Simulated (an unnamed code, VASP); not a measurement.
# Sc2TiN3 in VASP and in the unnamed code

```
Sc Ti N
1.0
     3.11461    0.00024   -0.00048
     0.00044    5.39146    0.00088
    -0.00123    0.00124    7.67077
Sc Ti N
4 2 6
Direct
  0.00012 0.33329 0.66995
  0.50003 0.83332 0.66996
  0.49991 0.16670 0.33006
  0.00002 0.66667 0.33006
  0.99980 0.00003 0.99998
  0.50009 0.49999 0.00000
  0.50009 0.16671 0.84473
  0.00004 0.66670 0.84474
  0.99994 0.33331 0.15526
  0.49999 0.83330 0.15526
  0.00002 0.99999 0.50000
  0.49995 0.50000 0.50000
```

Change from the starting cell: cell x2, atoms moved at random (sigma 0.05 Å) and cell strained at random (1.5 %), then relaxed without symmetry.

Alike in both runs: functional PBE; k mesh 8 × 4 × 4; occupations gaussian, width 0.2 eV; no spin polarisation.

The unnamed code relaxed the structure, and its values are those at the end. VASP's run is a single point on that final structure, the one shown.

|  | VASP | unnamed code |
| --- | --- | --- |
| version | VASP 6.6.1 | unnamed code |
| potentials or method | VASP PAW PBE potentials, release 64 (Sc_sv, Ti_sv, N) | scalar-relativistic, plane waves, PAW |
| plane-wave cutoff (eV) | 600 | 420 |
| valence electrons in the cell | 98 | 98 |

|  | VASP | unnamed code | unnamed code less VASP |
| --- | --- | --- | --- |
| gap on the k mesh at the Fermi level (eV) | none | none | - |
| pressure (GPa) | 0.7 | 0.0 | -0.75 |
| rms of the force components (eV/Å) | 0.007 | 0.006 | -0.0010 |

A gap of «none» marks a metal or a gap that the smearing closes.

How long it took:

|  | VASP | unnamed code |
| --- | --- | --- |
| wall time | not given | 140 s |
| run on | 1 core | 1 thread |
| processor | virtual AMD Turin | Intel Xeon 6975P-C (Granite Rapids) |
| launch command | `mpirun -np 1 vasp_std > vasp.out` | `dft run input.yaml --threads 1 --pin off --max-ram 2560MiB --backend cpu --events-out ev --progress --plain --runs-dir out` |

Each run was timed once on a host shared with other jobs, which can slow it. The unnamed code's time covers its whole relaxation, of 5 steps. The unnamed code was a development build.
